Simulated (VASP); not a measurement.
## In2GaN3: single point with r2SCAN

The system is In2GaN3.

```xyz
6
Lattice="-1.6662 1.6662 7.1536 1.6662 -1.6662 7.1536 1.6662 1.6662 -7.1536" Properties=species:S:1:pos:R:3 pbc="T T T"
Ga    0.0000    0.0000    0.0000
N     1.6662    0.0000    6.1467
N     0.0000    1.6662    3.5768
N     1.6662    0.0000    1.0068
In    0.0000    0.0000    4.8579
In    0.0000    0.0000    9.4492
```

```json
{"Program": "VASP 6.6.1", "Task": "single point", "Functional": "r2SCAN", "Potentials or basis": "VASP PAW PBE potentials, release 64 (Ga_d, N, In_d)", "Cutoff": "520 eV", "k mesh": "8 × 8 × 8", "Occupations": "fermi-dirac, width 0.02 eV", "Spin": "no spin polarisation"}
```

```yaml
Pressure: 11.8 GPa
Largest_force: 0.076 eV/Å
Band_gap_on_the_k_mesh: 0.57 eV
```

Forces in eV/Å, atoms in the order of the input:
```
Ga   0.000  0.000  0.000
N    0.000  0.000  0.076
N    0.000  0.000  0.000
N    0.000  0.000 -0.076
In   0.000  0.000  0.027
In   0.000  0.000 -0.027
```

Stress tensor (GPa, compression positive):
```
11.68  0.00  0.00
 0.00 11.68  0.00
 0.00  0.00 11.92
```

Levels at points of the mesh, in eV from the valence-band top:
```csv
k point,band 25,band 26,band 27,band 28,band 29,band 30
"(0.00, 0.00, 0.00)",-0.31,0.00,0.00,0.57,4.02,4.08
"(0.50, 0.00, 0.00)",-1.06,-0.82,-0.75,4.00,5.01,5.43
"(0.50, 0.50, 0.00)",-3.34,-2.73,-2.62,3.36,4.97,5.40
"(0.50, 0.50, 0.50)",-0.95,-0.56,-0.56,2.50,3.00,3.77
```

Wall time 27 min on 1 thread of Intel(R) Xeon(R) 6975P-C (Granite Rapids), with other jobs on the host, peak memory 0.53 GiB.

Caveat: the cell stands under pressure; semilocal functionals underestimate gaps, and a narrow one can read as zero; the PAW data sets were made with another functional, which shifts forces and pressure a little; spin-orbit coupling is left out, which moves the levels of the heavy elements. A k mesh can miss the band edges.
